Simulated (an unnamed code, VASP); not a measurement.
# One calculation of NaH, two programs

INCAR

```
SYSTEM = NaH
PREC = Accurate
ENCUT = 520
EDIFF = 1E-6
ISMEAR = 0
SIGMA = 0.1
LREAL = .False.
LASPH = .True.
NELM = 100
ALGO = Normal
ISIF = 2
LWAVE = .False.
LCHARG = .False.
GGA = PE
NBANDS = 16
```

File KPOINTS:

```
Automatic mesh
0
Gamma
  6 6 4
  0 0 0
```

POSCAR

```
NaH
1.0
    3.9728265287      0.0000000000      0.0000000000
   -1.9864132644      3.4405686987      0.0000000000
    0.0000000000      0.0000000000      4.8778371139
Na H
2 2
Direct
    0.3333333333      0.6666666667      0.2500000000
    0.6666666667      0.3333333333      0.7500000000
    0.3333333333      0.6666666667      0.7500000000
    0.6666666667      0.3333333333      0.2500000000
```

Input for the unnamed code:

```yaml
crystal:
  lattice:
    - [3.9728265287, 0.0, 0.0]
    - [-1.9864132644, 3.4405686987, 0.0]
    - [0.0, 0.0, 4.8778371139]
  atoms:
    - { symbol: Na, position: [0.3333333333, 0.6666666667, 0.25] }
    - { symbol: Na, position: [0.6666666667, 0.3333333333, 0.75] }
    - { symbol: H, position: [0.3333333333, 0.6666666667, 0.75] }
    - { symbol: H, position: [0.6666666667, 0.3333333333, 0.25] }
basis:
  ecutwfc: 420
kpoints:
  mp_grid: { grid: [6, 6, 4] }
hamiltonian:
  xc: pbe
scf:
  occupations: { method: gaussian, width: 0.1 }
  lower_state_search: "off"
output:
  forces: true
  stress: true
  eigenvalues: true
```

Change from the starting cell: the structure that the rattled cell fell into.

Alike in both runs: task single point; functional PBE; k mesh 6 × 6 × 4; occupations gaussian, width 0.1 eV; no spin polarisation.

|  | VASP | unnamed code |
| --- | --- | --- |
| version | VASP 6.6.1 | unnamed code |
| potentials or method | VASP PAW PBE potentials, release 64 (Na_pv, H) | scalar-relativistic, plane waves, PAW |
| plane-wave cutoff (eV) | 520 | 420 |
| valence electrons in the cell | 16 | 20 |

```tsv
	VASP	unnamed code	unnamed code less VASP
gap on the k mesh at the Fermi level (eV)	3.35	3.34	-0.001
least direct gap on the mesh (eV)	4.23	4.23	0.000
pressure (GPa)	-0.1	0.0	+0.03
```

VASP's potentials hold 16 valence electrons a cell and the unnamed code's 20, so a difference there can come from the potentials and not from the codes.

Run times:

- unnamed code: 0.63 s of wall time on 1 thread of an Intel Xeon 6975P-C (Granite Rapids), started by `dft run input.yaml --threads 1 --pin off --max-ram 3072MiB --backend cpu --events-out ev --progress --plain --runs-dir out`.

Each time is that of a single run on a host shared with other jobs, which can slow it. A time includes anything else that the run computed. The unnamed code was a development build.
